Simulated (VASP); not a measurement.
Input of a VASP 6.6.1 run:

Contents of INCAR:

```
PREC = Accurate
ENCUT = 840
EDIFF = 1E-6
ISMEAR = -1
SIGMA = 0.05
LREAL = False
LASPH = True
NELM = 120
ALGO = Normal
ISIF = 2
LWAVE = False
LCHARG = False
GGA = PS
NBANDS = 54
GGA_COMPAT = False
```

KPOINTS

```
Automatic mesh
0
Gamma
  4 6 2
```

The input POSCAR:

```
MgAs2C
1.0
    5.9691352764     -0.0009912064     -0.0147249416
    0.0022610774      3.0245152345      0.2969572763
   -0.0114436980      0.7751186913      8.2066406864
Mg As C
2 4 2
Direct
    0.0027270475      0.2354141666      0.0241240385
    0.5030508312     -0.2392324210     -0.0345087349
    0.0021515869      0.5880385239      0.3406700721
    0.2275878414     -0.0856945596      0.6628620701
    0.5022491529      0.5794829942      0.3517345993
    0.7798725810     -0.0857984760      0.6630017454
    0.2467577712      0.4960207179      0.5035891547
    0.7593447740      0.4960440194      0.5036443923
```

Potentials or basis: VASP PAW PBE potentials, release 64 (Mg_sv, As_d, C).

The run is started by

```sh
$ cat potpaw_PBE.64/Mg_sv/POTCAR potpaw_PBE.64/As_d/POTCAR potpaw_PBE.64/C/POTCAR > POTCAR
$ mpirun -np 1 vasp_std > vasp.out
```

Question: What does it give for the pressure?

Answer: -0.2 GPa.

Question: Predict the largest force.

Answer: 0.024 eV/Å.

Question: Estimate the band gap on the k mesh.

Answer: Zero (bands 44 and 45 overlap by 1.40 eV).

Forces in eV/Å, atoms in the order of the input:
```
Mg   0.001  0.002  0.000
Mg   0.000 -0.001  0.002
As   0.002 -0.003  0.022
As   0.009 -0.003 -0.014
As   0.001 -0.005  0.024
As  -0.008 -0.001 -0.015
C   -0.002  0.006 -0.009
C   -0.004  0.005 -0.009
```

Caveat: the k points lie up to 0.39 Å⁻¹ apart, too coarse for converged energies and pressures of a metal; the PAW data sets were made with another functional, which shifts forces and pressure a little.

Time and hardware: the PBEsol single point behind this (8 atoms in its input) took 6.5 min (wall time) on one MPI rank of AMD EPYC 7R13 (Zen 3). The host was shared with other jobs.
